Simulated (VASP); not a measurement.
Here is a VASP 6.6.1 calculation.

Contents of POSCAR:

```
InP
1.0
    0.0000000000      2.9538435986      2.9538435986
    2.9538435986      0.0000000000      2.9538435986
    2.9538435986      2.9538435986      0.0000000000
In P
1 1
Direct
    0.0000000000      0.0000000000      0.0000000000
    0.2500000000      0.2500000000      0.2500000000
```

File INCAR.step1:

```
SYSTEM = InP
ALGO = Normal ; EDIFF = 1E-5
ENCUT = 550 ; GGA = PE
GGA_COMPAT = .FALSE. ; ISMEAR = 0
LASPH = .TRUE. ; LCHARG = .FALSE.
LREAL = .FALSE. ; LWAVE = .TRUE.
NBANDS = 16 ; NELM = 120
PREC = Accurate ; SIGMA = 0.02
```

INCAR.step2

```
SYSTEM = InP
ALGO = Normal ; EDIFF = 1E-6
ENCUT = 550 ; GGA_COMPAT = .FALSE.
ISIF = 2 ; ISMEAR = 0
ISTART = 1 ; LASPH = .TRUE.
LCHARG = .FALSE. ; LMIXTAU = .TRUE.
LREAL = .FALSE. ; LWAVE = .FALSE.
METAGGA = R2SCAN ; NBANDS = 16
NELM = 120 ; PREC = Accurate
SIGMA = 0.02
```

KPOINTS

```
k-points
0
G
  8 8 8
  0 0 0
```

Potentials or basis: VASP PAW PBE potentials, release 64 (In_d, P).

Command:

```sh
$ cat potpaw_PBE.64/In_d/POTCAR potpaw_PBE.64/P/POTCAR > POTCAR
$ cp INCAR.step1 INCAR
$ mpirun -np 1 vasp_std > vasp.out
$ cp INCAR.step2 INCAR
$ mpirun -np 1 vasp_std > vasp.out
```

Estimate the band gap on the k mesh.

1.03 eV.

Estimate the pressure.

-0.1 GPa.

Caveat: the PAW data sets were made with another functional, which shifts forces and pressure a little; spin-orbit coupling is left out, which moves the levels of the heavy elements.

Cost: the r2SCAN single point behind this (2 atoms in its input) took 60 s of wall time on one MPI rank of Intel Xeon 8481C. The host was shared with other jobs, which can slow a run.
